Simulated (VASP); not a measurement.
Wanted: the native input for a VASP 6.6.1 run.

| Item | Value |
| --- | --- |
| Task | single point |
| Functional | PBE |
| Potentials or basis | VASP PAW PBE potentials, release 64 (Br, S) |
| Cutoff | 520 eV |
| k mesh | 10 × 10 × 10 |
| Occupations | fermi-dirac, width 0.05 eV |
| Spin | no spin polarisation |
| Dipole correction | no |
| Further INCAR settings | ALGO = Normal; EDIFF = 1e-06; NBANDS = 22 |

The structure of SBr3 lies in POSCAR:

```
SBr3
1.0
   -1.9543771164      1.9543771164      8.1744206402
    1.9543771164     -1.9543771164      8.1744206402
    1.9543771164      1.9543771164     -8.1744206402
Br S
3 1
Direct
    0.5000000000      0.5000000000      0.0000000000
    0.2500000000      0.7500000000      0.5000000000
    0.7500000000      0.2500000000      0.5000000000
    0.0000000000      0.0000000000      0.0000000000
```

One way to write it, as run:

INCAR

```
  PREC = Accurate
  ENCUT = 520
  EDIFF = 1E-6
  ISMEAR = -1
  SIGMA = 0.05
  LREAL = False
  LASPH = True
  NELM = 80
  ALGO = Normal
  ISIF = 2
  LWAVE = False
  LCHARG = False
  GGA = PE
  NBANDS = 22
```

KPOINTS

```
regular mesh
0
Gamma
  10 10 10
```

Potentials or basis: VASP PAW PBE potentials, release 64 (Br, S).

Run with:

```console
$ cat potpaw_PBE.64/Br/POTCAR potpaw_PBE.64/S/POTCAR > POTCAR
$ mpirun -np 1 vasp_std > vasp.out
```

Results of the run:

```yaml
Pressure: -0.4 GPa
Band_gap_on_the_k_mesh: zero (an odd number of electrons rules out a gap without spin polarisation)
```

Caveat: an odd number of electrons without spin polarisation forces a metal; a magnetic or distorted state may lie lower.

It took 12 min on 1 thread of Oxide Virtual Turin-like Processor (shared host), peak memory 0.63 GiB.
